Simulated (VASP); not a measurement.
# AlO2 (R-3m) in VASP: a series of runs

AlO2 is run at these levels: PBE; tasks: single point.

Program: VASP 6.6.1. These are calculated values, not measurements. Logs are shortened: lines on timing, memory, paths and dates and some standing lists are left out, and cuts for length are marked.

## (1) The cell of the first run

Symmetry: R-3m, No. 166, trigonal system. Conventional cell: a = 2.917 Å, b = 2.917 Å, c = 12.057 Å, α = 90.00°, β = 90.00°, γ = 120.00°. Within 2.5 Å of Al (site symmetry -3m) lie 6 O at 1.92 Å. O (site symmetry 3m) has 3 Al at 1.92 Å and 4 O at 2.19 to 2.48 Å within 2.5 Å.

The cell was generated, and may not be a known phase.

## (2) Single point, PBE

The input, INCAR:

```
SYSTEM = AlO2
  PREC = Accurate
  ENCUT = 520
  EDIFF = 1E-6
  ISMEAR = 0
  SIGMA = 0.1
  LREAL = .False.
  LASPH = .True.
  NELM = 80
  ALGO = Normal
  ISIF = 2
  LWAVE = .False.
  LCHARG = .False.
  GGA = PE
  NBANDS = 14
```

The input, KPOINTS:

```
regular mesh
0
Gamma
  6 6 6
  0 0 0
```

The input, POSCAR:

```
AlO2
1.0
    1.4583826105      0.8419975917      4.0191330968
   -1.4583826105      0.8419975917      4.0191330968
    0.0000000000     -1.6839951866      4.0191330961
Al O
1 2
Direct
    0.0000000000      0.0000000000      0.0000000000
    0.5909964446      0.5909964446      0.5909964446
    0.4090035554      0.4090035554      0.4090035554
```

Potentials or basis: VASP PAW PBE potentials, release 64 (Al, O).

On the command line:

```bash
cat potpaw_PBE.64/Al/POTCAR potpaw_PBE.64/O/POTCAR > POTCAR
mpirun -np 1 vasp_std > vasp.out
```

OUTCAR:

```text
SYSTEM = AlO2
   PREC = Accurate
   ENCUT = 520
   EDIFF = 1E-6
   ISMEAR = 0
   LREAL = .False.
   LASPH = .True.
   NELM = 80
   ISIF = 2
   GGA = PE

 ion  position               nearest neighbor table
   1  0.000  0.000  0.000-   2 1.92   2 1.92   3 1.92   3 1.92   2 1.92   3 1.92
   2  0.591  0.591  0.591-   1 1.92   1 1.92   1 1.92
   3  0.409  0.409  0.409-   1 1.92   1 1.92   1 1.92

  LATTYP: Found a trigonal (rhomboedric) cell.
 ALAT       =     4.3576680269
 COS(alpha) =     0.7759914133

  Lattice vectors:

 A1 = (   1.4583826105,   0.8419975917,   4.0191330968)
 A2 = (  -1.4583826105,   0.8419975917,   4.0191330968)
 A3 = (   0.0000000000,  -1.6839951866,   4.0191330961)

Analysis of symmetry for initial positions (statically):
=====================================================================
 Subroutine PRICEL returns:
 Original cell was already a primitive cell.

 Routine SETGRP: Setting up the symmetry group for a
 trigonal (rhombohedral) supercell.

 Subroutine GETGRP returns: Found 12 space group operations
 (whereof 12 operations were pure point group operations)
 out of a pool of 12 trial point group operations.

The static configuration has the point symmetry D_3d.

Analysis of symmetry for dynamics (positions and initial velocities):
=====================================================================
 Subroutine PRICEL returns:
 Original cell was already a primitive cell.

 Routine SETGRP: Setting up the symmetry group for a
 trigonal (rhombohedral) supercell.

 Subroutine GETGRP returns: Found 12 space group operations
 (whereof 12 operations were pure point group operations)
 out of a pool of 12 trial point group operations.

The dynamic configuration has the point symmetry D_3d.

 Subroutine INISYM returns: Found 12 space group operations
 (whereof 12 operations are pure point group operations),
 and found     1 'primitive' translations

----------------------------------------------------------------------------------------

                                     Primitive cell

  volume of cell :      29.6119

  direct lattice vectors                    reciprocal lattice vectors
     1.458382610  0.841997592  4.019133097     0.342845558  0.197941975  0.082936625
    -1.458382610  0.841997592  4.019133097    -0.342845558  0.197941975  0.082936625
     0.000000000 -1.683995187  4.019133096     0.000000000 -0.395883951  0.082936625

  length of vectors
     4.357668027  4.357668027  4.357668027     0.404478165  0.404478165  0.404478165

  position of ions in fractional coordinates (direct lattice)
     0.000000000  0.000000000  0.000000000
     0.590996445  0.590996445  0.590996445
     0.409003555  0.409003555  0.409003555

  ion indices of the primitive-cell ions
   primitive index   ion index
                 1           1
                 2           2
                 3           3

----------------------------------------------------------------------------------------

 KPOINTS: regular mesh

Automatic generation of k-mesh.
 Grid dimensions read from file:
 generate k-points for:    6    6    6

 Generating k-lattice:

  Cartesian coordinates                     Fractional coordinates (reciprocal lattice)
     0.057140926  0.032990329  0.013822771     0.166666667  0.000000000 -0.000000000
    -0.057140926  0.032990329  0.013822771     0.000000000  0.166666667 -0.000000000
     0.000000000 -0.065980658  0.013822771     0.000000000  0.000000000  0.166666667

  Length of vectors
     0.067413028  0.067413028  0.067413028

  Shift w.r.t. Gamma in fractional coordinates (k-lattice)
     0.000000000  0.000000000  0.000000000

 Subroutine IBZKPT returns following result:
 ===========================================

 Found     32 irreducible k-points:

 Following reciprocal coordinates:
            Coordinates               Weight
  0.000000  0.000000  0.000000      1.000000
  0.166667 -0.000000  0.000000      6.000000
  0.333333  0.000000 -0.000000      6.000000
  0.500000  0.000000 -0.000000      3.000000
  0.166667  0.166667  0.000000      6.000000
  0.333333  0.166667 -0.000000     12.000000
[... 16 lines left out ...]
  0.500000  0.500000  0.166667      6.000000
 -0.333333  0.500000  0.166667     12.000000
 [... further k-points ...]
   k-points           NKPTS =     32   k-points in BZ     NKDIM =     32   number of bands    NBANDS=     14
   number of dos      NEDOS =    301   number of ions     NIONS =      3
   total plane-waves  NPLWV =  32768
   dimension x,y,z NGX =    32 NGY =   32 NGZ =   32
   dimension x,y,z NGXF=    64 NGYF=   64 NGZF=   64
   ions per type =               1   2
   NGX,Y,Z   is equivalent  to a cutoff of  12.21, 12.21, 12.21 a.u.
   NGXF,Y,Z  is equivalent  to a cutoff of  24.42, 24.42, 24.42 a.u.
 SYSTEM =  AlO2
   PREC   = accura    normal or accurate (medium, high low for compatibility)
   ISTART =      0    job   : 0-new  1-cont  2-samecut
   ICHARG =      2    charge: 1-file 2-atom 10-const
   ISPIN  =      1    spin polarized calculation?
   LNONCOLLINEAR =      F non collinear calculations
   LSORBIT =      F    spin-orbit coupling
   LASPH  =      T    aspherical Exc in radial PAW
   ENCUT  =  520.0 eV  38.22 Ry    6.18 a.u.   8.10  8.10  8.10*2*pi/ulx,y,z
   NELM   =     80;   NELMIN=  2; NELMDL= -5     # of ELM steps
   EDIFF  = 0.1E-05   stopping-criterion for ELM
   LREAL  =      F    real-space projection
   EDIFFG = 0.1E-04   stopping-criterion for IOM
   NSW    =      0    number of steps for IOM
   IBRION =     -1    ionic relax: 0-MD 1-quasi-New 2-CG
   NFREE  =      0    steps in history (QN), initial steepest desc. (CG)
   ISIF   =      2    stress and relaxation
   ISYM   =      2    0-nonsym 1-usesym 2-fastsym
   POTIM  = 0.5000    time-step for ionic-motion
   TEBEG  =    0.0;   TEEND  =   0.0 temperature during run
   PSTRESS=    0.0 pullay stress
   NELECT =      15.0000    total number of electrons
   NUPDOWN=      -1.0000    fix difference up-down
   EMIN   =  10.00;   EMAX   =-10.00  energy-range for DOS
   EFERMI =   0.00;   METHOD = LEGACY
   ISMEAR =     0;   SIGMA  =   0.10  broadening in eV -4-tet -1-fermi 0-gaus
   EFERMI_NEDOS =   21; number of points for ismear=-14 and -15
   IALGO  =     38    algorithm
   IMIX   =      4    mixing-type and parameters
     AMIX     =   0.40;   BMIX     =  1.00
     AMIX_MAG =   1.60;   BMIX_MAG =  1.00
  volume/ion in A,a.u.               =       9.87        66.61
  Fermi-wavevector in a.u.,A,eV,Ry     =   1.305018  2.466127 23.171711  1.703073
  Thomas-Fermi vector in A             =   2.435915
   LORBIT       =      0    0 simple, 1 ext, 2 COOP (PROOUT), +10 PAW based schemes
   GGA     = PE    functional components
   LHFCALC =     F    Hartree Fock is set to
   AEXX    =    0.0000 exact exchange contribution
   IVDW    =     0    specifies the selected vdW correction
   LEPSILON=     F    determine dielectric tensor
   LRPA    =     F    only Hartree local field effects (RPA)
 non-spin polarized calculation
 Gauss-broadening in eV      SIGMA  =   0.10
  energy-cutoff  :      520.00
  volume of cell :       29.61
 maximum number of plane-waves:       818
   NGX = 17   NGY = 17   NGZ = 17

 number of electron      15.0000000 magnetization

 Free energy of the ion-electron system (eV)
  ---------------------------------------------------
  ext. energy  EPLUGINS =         0.00000000
  ---------------------------------------------------
  free energy    TOTEN  =       -19.85296085 eV

  energy without entropy =      -19.84660335  energy(sigma->0) =      -19.84978210

 E-fermi :   4.0066     XC(G=0): -10.6762

 val. band max:        3.8553209828   @ k =   0.5000   0.1667   0.1667
 cond. band min:       4.0301227687   @ k =  -0.3333   0.1667   0.1667
 fundamental gap:      0.1748017859
 Fermi energy:         4.0065666729

 k-point     1 :       0.0000    0.0000    0.0000
  band No.  band energies     occupation
      1     -15.5501      2.00000
      2     -12.3664      2.00000
      3      -1.4390      2.00000
      4       2.0678      2.00000
      5       2.0678      2.00000
      6       2.7054      2.00000
      7       2.7054      2.00000
      8       4.6431      0.00000
      9       9.7963      0.00000
     10      13.5897      0.00000
     11      19.1845      0.00000
     12      19.1845      0.00000
     13      19.5250      0.00000
     14      20.5718      0.00000

 k-point     2 :       0.1667   -0.0000    0.0000
  band No.  band energies     occupation
      1     -15.2341      2.00000
      2     -12.3563      2.00000
      3      -1.2152      2.00000
      4       0.7818      2.00000
      5       1.7597      2.00000
      6       1.9706      2.00000
      7       2.6554      2.00000
      8       4.7548      0.00000
      9      11.1541      0.00000
     10      14.4600      0.00000
     11      17.5987      0.00000
     12      18.6907      0.00000
     13      19.2411      0.00000
     14      19.8118      0.00000

 k-point     3 :       0.3333    0.0000   -0.0000
  band No.  band energies     occupation
      1     -14.4569      2.00000
      2     -12.4281      2.00000
      3      -1.3965      2.00000
      4      -0.8981      2.00000
      5       1.2846      2.00000
      6       1.4923      2.00000
      7       2.4528      2.00000
      8       4.4524      0.00000
      9      13.1028      0.00000
     10      14.5265      0.00000
     11      16.9883      0.00000
     12      17.7063      0.00000
     13      18.2692      0.00000
     14      20.9320      0.00000
[... 324 lines left out ...]
 k-point    23 :       0.5000    0.5000    0.1667
  band No.  band energies     occupation
      1     -14.0061      2.00000
      2     -13.0546      2.00000
      3      -1.3694      2.00000
      4      -0.1703      2.00000
      5       0.9027      2.00000
      6       1.8102      2.00000
      7       2.9581      2.00000
      8       3.2821      2.00000
      9      13.0785      0.00000
     10      14.7728      0.00000
     11      16.5110      0.00000
     12      17.7782      0.00000
     13      20.6174      0.00000
     14      21.4356      0.00000

 k-point    24 :      -0.3333    0.5000    0.1667
  band No.  band energies     occupation
      1     -13.3831      2.00000
      2     -13.2202      2.00000
      3      -1.6528      2.00000
      4      -0.7444      2.00000
      5       0.1220      2.00000
      6       1.8862      2.00000
      7       2.3600      2.00000
      8       3.6286      2.00000
      9      14.0268      0.00000
     10      15.4547      0.00000
     11      17.0106      0.00000
     12      17.6265      0.00000
     13      19.5084      0.00000
     14      21.1578      0.00000

 [... further k-points ...]
[... 5 lines left out ...]
  --------------------------------------------------------------------------------------
  -------------------------------------------------------------------------------------
  Total        0.0355785      0.0355785     -0.0334773      0.0000000      0.0000000      0.0000000
  in kB        1.9250063      1.9250063     -1.8113175      0.0000000      0.0000000      0.0000000
  external PRESSURE =       0.6795650 kB  Pullay stress =       0.0000000 kB

 VOLUME and BASIS-vectors are now :
 -----------------------------------------------------------------------------
  energy-cutoff  :      520.00
  volume of cell :       29.61
      direct lattice vectors                 reciprocal lattice vectors
     1.458382610  0.841997592  4.019133097     0.342845558  0.197941975  0.082936625
    -1.458382610  0.841997592  4.019133097    -0.342845558  0.197941975  0.082936625
     0.000000000 -1.683995187  4.019133096     0.000000000 -0.395883951  0.082936625

 POSITION                                       TOTAL-FORCE (eV/Angst)
 -----------------------------------------------------------------------------------
      0.00000      0.00000      0.00000         0.000000      0.000000     -0.000000
      0.00000     -0.00000      7.12588         0.000000      0.000000     -0.012806
      0.00000     -0.00000      4.93152         0.000000     -0.000000      0.012806
 -----------------------------------------------------------------------------------
    total drift:                                0.000000      0.000000     -0.000000

  FREE ENERGIE OF THE ION-ELECTRON SYSTEM (eV)
  ---------------------------------------------------
  free  energy   TOTEN  =       -19.8529608496 eV

  energy  without entropy=      -19.8466033492  energy(sigma->0) =      -19.84978210
```

It took 17 s on 1 thread of Intel Xeon Platinum 8259CL at 2.50GHz (Skylake/Cascade Lake), shared host; peak memory 0.16 GiB.

What came out:

```
Free energy            : -19.8530 eV
Pressure               : 0.1 GPa
Largest force          : 0.013 eV/Å
Band gap on the k mesh : zero (an odd number of electrons rules out a gap without spin polarisation)
```

Forces in eV/Å, atoms in the order of the input:
```
Al   0.000  0.000  0.000
O    0.000  0.000 -0.013
O    0.000  0.000  0.013
```

Stress tensor (GPa, compression positive):
```
 0.19  0.00  0.00
 0.00  0.19  0.00
 0.00  0.00 -0.18
```

Caveat: the k points lie up to 0.42 Å⁻¹ apart, too coarse for converged energies and pressures of a metal; an odd number of electrons without spin polarisation forces a metal; a magnetic or distorted state may lie lower.

## (3) Single point, PBE

This run uses another cell than the first one, of 12.13 Å³/atom.

The input, INCAR:

```
SYSTEM = AlO2
  PREC = Accurate
  ENCUT = 520
  EDIFF = 1E-6
  ISMEAR = 0
  SIGMA = 0.1
  LREAL = .False.
  LASPH = .True.
  NELM = 100
  ALGO = Normal
  ISIF = 2
  LWAVE = .False.
  LCHARG = .True.
  GGA = PE
  LELF = .True.
  LVHAR = .True.
  NBANDS = 14
```

KPOINTS is that of step 2.

The input, POSCAR:

```
AlO2
1.0
    1.3047563200      0.7533014100      6.1704618300
   -1.3047563200      0.7533014100      6.1704618300
    0.0000000000     -1.5066028300      6.1704618300
Al O
1 2
Direct
    0.0000000000      0.0000000000      0.0000000000
    0.6012399800      0.6012399800      0.6012399800
    0.3987600200      0.3987600200      0.3987600200
```

Potentials or basis: VASP PAW PBE potentials, release 64 (Al, O).

On the command line:

```bash
cat potpaw_PBE.64/Al/POTCAR potpaw_PBE.64/O/POTCAR > POTCAR
mpirun -np 1 vasp_std > vasp.out
```

Wall time 66 s (1 thread of Intel Xeon Platinum 8259CL at 2.50GHz (Skylake/Cascade Lake), shared host); peak memory 0.29 GiB.

The run converged. Its results:

```
Free energy            : -18.1238 eV
Pressure               : 4.9 GPa
Largest force          : 2.012 eV/Å
Band gap on the k mesh : zero (an odd number of electrons rules out a gap without spin polarisation)
```

Forces on the atoms (eV/Å):
```
Al   0.000  0.000  0.000
O    0.000  0.000  2.012
O    0.000  0.000 -2.012
```

Stress tensor (GPa, compression positive):
```
 18.12   0.00   0.00
  0.00  18.12   0.00
  0.00   0.00 -21.65
```

Levels at points of the mesh, in eV from the Fermi level:
```csv
k point,band 5,band 6,band 7,band 8,band 9,band 10
"(0.00, 0.00, 0.00)",0.32,0.32,0.77,0.77,6.71,11.33
"(0.50, 0.00, 0.00)",-1.56,-0.76,-0.61,-0.19,9.38,9.89
"(0.50, 0.50, 0.00)",-1.49,-0.77,-0.72,-0.18,9.48,9.99
"(0.50, 0.50, 0.50)",0.32,0.32,0.77,0.77,7.40,10.33
```

Caveat: the k points lie up to 0.47 Å⁻¹ apart, too coarse for converged energies and pressures of a metal; an odd number of electrons without spin polarisation forces a metal; a magnetic or distorted state may lie lower.

The gap in the log of VASP goes by the Fermi energy; the results here count the filled bands.